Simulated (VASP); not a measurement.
# GaSb (I-4m2) in VASP: notebook, part 2 of 2

VASP 6.6.1. The steps go on from the part before.

**4. Single point, LDA**

Input file INCAR:

```
PREC     = Accurate       # precision mode
ENCUT    = 500            # plane-wave cutoff, eV
EDIFF    = 1E-6           # SCF threshold, eV
ISMEAR   = 0              # smearing method
SIGMA    = 0.01           # smearing width, eV
LREAL    = F              # projectors in reciprocal space
LASPH    = T              # aspherical terms in the spheres
NELM     = 120            # most SCF steps
ALGO     = Normal         # electronic algorithm
ISIF     = 2              # what is computed and relaxed
LWAVE    = F              # write WAVECAR
LCHARG   = F              # write CHGCAR
NBANDS   = 16             # bands
GGA_COMPAT= F
```

Input file KPOINTS:

```
Automatic mesh
0
Gamma
  10 10 10
```

Input file POSCAR:

```
GaSb
1.0
    0.0000000000      3.0064619114      3.0406121439
    3.0064619114      0.0000000000      3.0406121439
    3.0064619114      3.0064619114      0.0000000000
Ga Sb
1 1
Direct
    0.0000000000      0.0000000000      0.0000000000
    0.2500000000      0.2500000000      0.2500000000
```

Potentials or basis: VASP PAW LDA potentials, release 64 (Ga_d, Sb).

The run is started by

```
$ cat potpaw_LDA.64/Ga_d/POTCAR potpaw_LDA.64/Sb/POTCAR > POTCAR
$ mpirun -np 1 vasp_std > vasp.out
```

OUTCAR:

```text
PREC = Accurate
   ENCUT = 500
   EDIFF = 1E-6
   ISMEAR = 0
   LREAL = F
   LASPH = T
   NELM = 120
   ISIF = 2

 ion  position               nearest neighbor table
   1  0.000  0.000  0.000-   2 2.61   2 2.61   2 2.61   2 2.61
   2  0.250  0.250  0.250-   1 2.61   1 2.61   1 2.61   1 2.61

  LATTYP: Found a body centered tetragonal cell.
 ALAT       =     4.2517792099
 C/A-ratio  =     1.4302775350

  Lattice vectors:

 A1 = (  -3.0064619114,   0.0000000000,   3.0406121439)
 A2 = (   3.0064619114,   0.0000000000,   3.0406121439)
 A3 = (   0.0000000000,   3.0064619114,  -3.0406121439)

Analysis of symmetry for initial positions (statically):
=====================================================================
 Subroutine PRICEL returns:
 Original cell was already a primitive cell.

 Routine SETGRP: Setting up the symmetry group for a
 body centered tetragonal supercell.

 Subroutine GETGRP returns: Found  8 space group operations
 (whereof  8 operations were pure point group operations)
 out of a pool of 16 trial point group operations.

The static configuration has the point symmetry D_2d.

Analysis of symmetry for dynamics (positions and initial velocities):
=====================================================================
 Subroutine PRICEL returns:
 Original cell was already a primitive cell.

 Routine SETGRP: Setting up the symmetry group for a
 body centered tetragonal supercell.

 Subroutine GETGRP returns: Found  8 space group operations
 (whereof  8 operations were pure point group operations)
 out of a pool of 16 trial point group operations.

The dynamic configuration has the point symmetry D_2d.

 Subroutine INISYM returns: Found  8 space group operations
 (whereof  8 operations are pure point group operations),
 and found     1 'primitive' translations

----------------------------------------------------------------------------------------

                                     Primitive cell

  volume of cell :      54.9671

  direct lattice vectors                    reciprocal lattice vectors
     0.000000000  3.006461911  3.040612144    -0.166308443  0.166308443  0.164440572
     3.006461911  0.000000000  3.040612144     0.166308443 -0.166308443  0.164440572
     3.006461911  3.006461911  0.000000000     0.166308443  0.166308443 -0.164440572

  length of vectors
     4.275995257  4.275995257  4.251779210     0.286980310  0.286980310  0.286980310

  position of ions in fractional coordinates (direct lattice)
     0.000000000  0.000000000  0.000000000
     0.250000000  0.250000000  0.250000000

  ion indices of the primitive-cell ions
   primitive index   ion index
                 1           1
                 2           2

----------------------------------------------------------------------------------------

 KPOINTS: Automatic mesh

Automatic generation of k-mesh.
 Grid dimensions read from file:
 generate k-points for:   10   10   10

 Generating k-lattice:

  Cartesian coordinates                     Fractional coordinates (reciprocal lattice)
    -0.016630844  0.016630844  0.016444057     0.100000000  0.000000000  0.000000000
     0.016630844 -0.016630844  0.016444057     0.000000000  0.100000000  0.000000000
     0.016630844  0.016630844 -0.016444057    -0.000000000 -0.000000000  0.100000000

  Length of vectors
     0.028698031  0.028698031  0.028698031

  Shift w.r.t. Gamma in fractional coordinates (k-lattice)
     0.000000000  0.000000000  0.000000000

 Subroutine IBZKPT returns following result:
 ===========================================

 Found    102 irreducible k-points:

 Following reciprocal coordinates:
            Coordinates               Weight
  0.000000  0.000000  0.000000      1.000000
  0.100000 -0.000000  0.000000      8.000000
  0.200000 -0.000000  0.000000      8.000000
  0.300000 -0.000000  0.000000      8.000000
  0.400000 -0.000000  0.000000      8.000000
  0.500000 -0.000000  0.000000      4.000000
[... 16 lines left out ...]
  0.300000  0.300000  0.000000      2.000000
  0.400000  0.300000  0.000000      8.000000
 [... further k-points ...]
   k-points           NKPTS =    102   k-points in BZ     NKDIM =    102   number of bands    NBANDS=     16
   number of dos      NEDOS =    301   number of ions     NIONS =      2
   total plane-waves  NPLWV =  32768
   dimension x,y,z NGX =    32 NGY =   32 NGZ =   32
   dimension x,y,z NGXF=    64 NGYF=   64 NGZF=   64
   ions per type =               1   1
   NGX,Y,Z   is equivalent  to a cutoff of  12.44, 12.44, 12.51 a.u.
   NGXF,Y,Z  is equivalent  to a cutoff of  24.88, 24.88, 25.02 a.u.
 SYSTEM =  unknown system
   PREC   = accura    normal or accurate (medium, high low for compatibility)
   ISTART =      0    job   : 0-new  1-cont  2-samecut
   ICHARG =      2    charge: 1-file 2-atom 10-const
   ISPIN  =      1    spin polarized calculation?
   LNONCOLLINEAR =      F non collinear calculations
   LSORBIT =      F    spin-orbit coupling
   LASPH  =      T    aspherical Exc in radial PAW
   ENCUT  =  500.0 eV  36.75 Ry    6.06 a.u.   7.80  7.80  7.75*2*pi/ulx,y,z
   NELM   =    120;   NELMIN=  2; NELMDL= -5     # of ELM steps
   EDIFF  = 0.1E-05   stopping-criterion for ELM
   LREAL  =      F    real-space projection
[... 7 lines left out ...]
   TEBEG  =    0.0;   TEEND  =   0.0 temperature during run
   PSTRESS=    0.0 pullay stress
   NELECT =      18.0000    total number of electrons
   NUPDOWN=      -1.0000    fix difference up-down
   EMIN   =  10.00;   EMAX   =-10.00  energy-range for DOS
   EFERMI =   0.00;   METHOD = LEGACY
   ISMEAR =     0;   SIGMA  =   0.01  broadening in eV -4-tet -1-fermi 0-gaus
   EFERMI_NEDOS =   21; number of points for ismear=-14 and -15
   IALGO  =     38    algorithm
   IMIX   =      4    mixing-type and parameters
     AMIX     =   0.40;   BMIX     =  1.00
     AMIX_MAG =   1.60;   BMIX_MAG =  1.00
  volume/ion in A,a.u.               =      27.48       185.47
  Fermi-wavevector in a.u.,A,eV,Ry     =   1.128405  2.132376 17.324257  1.273297
  Thomas-Fermi vector in A             =   2.265094
   LORBIT       =      0    0 simple, 1 ext, 2 COOP (PROOUT), +10 PAW based schemes
   GGA     = CA    functional components
   LHFCALC =     F    Hartree Fock is set to
   AEXX    =    0.0000 exact exchange contribution
   IVDW    =     0    specifies the selected vdW correction
   LEPSILON=     F    determine dielectric tensor
   LRPA    =     F    only Hartree local field effects (RPA)
 non-spin polarized calculation
 Gauss-broadening in eV      SIGMA  =   0.01
  energy-cutoff  :      500.00
  volume of cell :       54.97
 maximum number of plane-waves:      1415
   NGX = 15   NGY = 15   NGZ = 15

 number of electron      17.9999994 magnetization

 Free energy of the ion-electron system (eV)
  ---------------------------------------------------
  ext. energy  EPLUGINS =         0.00000000
  ---------------------------------------------------
  free energy    TOTEN  =        -8.67059607 eV

  energy without entropy =       -8.67059607  energy(sigma->0) =       -8.67059607

 E-fermi :   5.1949     XC(G=0):  -9.5728

 val. band max:        5.1301069372   @ k =   0.0000   0.0000   0.0000
 cond. band min:       5.2741838411   @ k =   0.0000   0.0000   0.0000
 fundamental gap:      0.1440769038
 Fermi energy:         5.1949451365

 k-point     1 :       0.0000    0.0000    0.0000
  band No.  band energies     occupation
      1     -10.1237      2.00000
      2     -10.1224      2.00000
      3     -10.1224      2.00000
      4     -10.0675      2.00000
      5     -10.0666      2.00000
      6      -6.6987      2.00000
[... 8 lines left out ...]
     15      13.6432      0.00000
     16      13.8350      0.00000

 k-point     2 :       0.1000   -0.0000    0.0000
  band No.  band energies     occupation
      1     -10.1261      2.00000
      2     -10.1218      2.00000
      3     -10.1210      2.00000
      4     -10.0677      2.00000
      5     -10.0668      2.00000
      6      -6.5909      2.00000
[... 8 lines left out ...]
     15      12.9798      0.00000
     16      13.1280      0.00000
[... 387 lines left out ...]
      5     -10.0649      2.00000
      6      -5.4708      2.00000
[... 8 lines left out ...]
     15      14.9571      0.00000
     16      15.0782      0.00000

 k-point    24 :       0.4000    0.3000    0.0000
  band No.  band energies     occupation
      1     -10.1640      2.00000
      2     -10.1015      2.00000
      3     -10.1008      2.00000
      4     -10.0761      2.00000
      5     -10.0646      2.00000
      6      -5.0206      2.00000
[... 8 lines left out ...]
     15      15.5012      0.00000
     16      15.5445      0.00000

 [... further k-points ...]

------------------------ aborting loop because EDIFF is reached ----------------------------------------

  FORCE on cell =-STRESS in cart. coord.  units (eV):
  Direction    XX          YY          ZZ          XY          YZ          ZX
  --------------------------------------------------------------------------------------
  -------------------------------------------------------------------------------------
  Total        0.2503762      0.2503762      0.0634919      0.0000000      0.0000000      0.0000000
  in kB        7.2979558      7.2979558      1.8506594      0.0000000      0.0000000      0.0000000
  external PRESSURE =       5.4821903 kB  Pullay stress =       0.0000000 kB

 VOLUME and BASIS-vectors are now :
 -----------------------------------------------------------------------------
  energy-cutoff  :      500.00
  volume of cell :       54.97
      direct lattice vectors                 reciprocal lattice vectors
     0.000000000  3.006461911  3.040612144    -0.166308443  0.166308443  0.164440572
     3.006461911  0.000000000  3.040612144     0.166308443 -0.166308443  0.164440572
     3.006461911  3.006461911  0.000000000     0.166308443  0.166308443 -0.164440572

 POSITION                                       TOTAL-FORCE (eV/Angst)
 -----------------------------------------------------------------------------------
      0.00000      0.00000      0.00000        -0.000000     -0.000000      0.000000
      1.50323      1.50323      1.52031         0.000000      0.000000     -0.000000
 -----------------------------------------------------------------------------------
    total drift:                                0.000000      0.000000      0.000002

  FREE ENERGIE OF THE ION-ELECTRON SYSTEM (eV)
  ---------------------------------------------------
  free  energy   TOTEN  =        -8.6705960727 eV

  energy  without entropy=       -8.6705960727  energy(sigma->0) =       -8.67059607
```

Run time: 1.8 min. Hardware: 1 thread of Intel Xeon 8481C, shared host; peak memory 0.22 GiB.

Results:

```yaml
Free_energy: -8.6706 eV
Pressure: 0.5 GPa
Band_gap_on_the_k_mesh: 0.14 eV
```

Caveat: semilocal functionals underestimate gaps, and a narrow one can read as zero; spin-orbit coupling is left out, which moves the levels of the heavy elements. A k mesh can miss the band edges.

**5. Overview**

```tsv
cell	smearing	gap on the mesh (eV)	pressure (GPa)
a = 4.272, b = 4.272, c = 4.252 Å, angles 60.2, 60.2, 59.7°, 2 atoms	gaussian 0.1 eV	0.16	0.7
a = 4.276, b = 4.276, c = 4.252 Å, angles 60.2, 60.2, 59.6°, 2 atoms	gaussian 0.1 eV	0.14	0.6
a = 4.276, b = 4.276, c = 4.252 Å, angles 60.2, 60.2, 59.6°, 2 atoms	gaussian 0.01 eV	0.14	0.5
```

Alike in all rows: task single point; level LDA; potentials or basis VASP PAW LDA potentials, release 64 (Ga_d, Sb); no spin polarisation; k mesh 10 × 10 × 10; cutoff (eV) 500.

Caveats: semilocal functionals underestimate gaps, and a narrow one can read as zero; spin-orbit coupling is left out, which moves the levels of the heavy elements.

Total energies depend on the potentials used, so only differences within one code and one set of settings carry meaning.
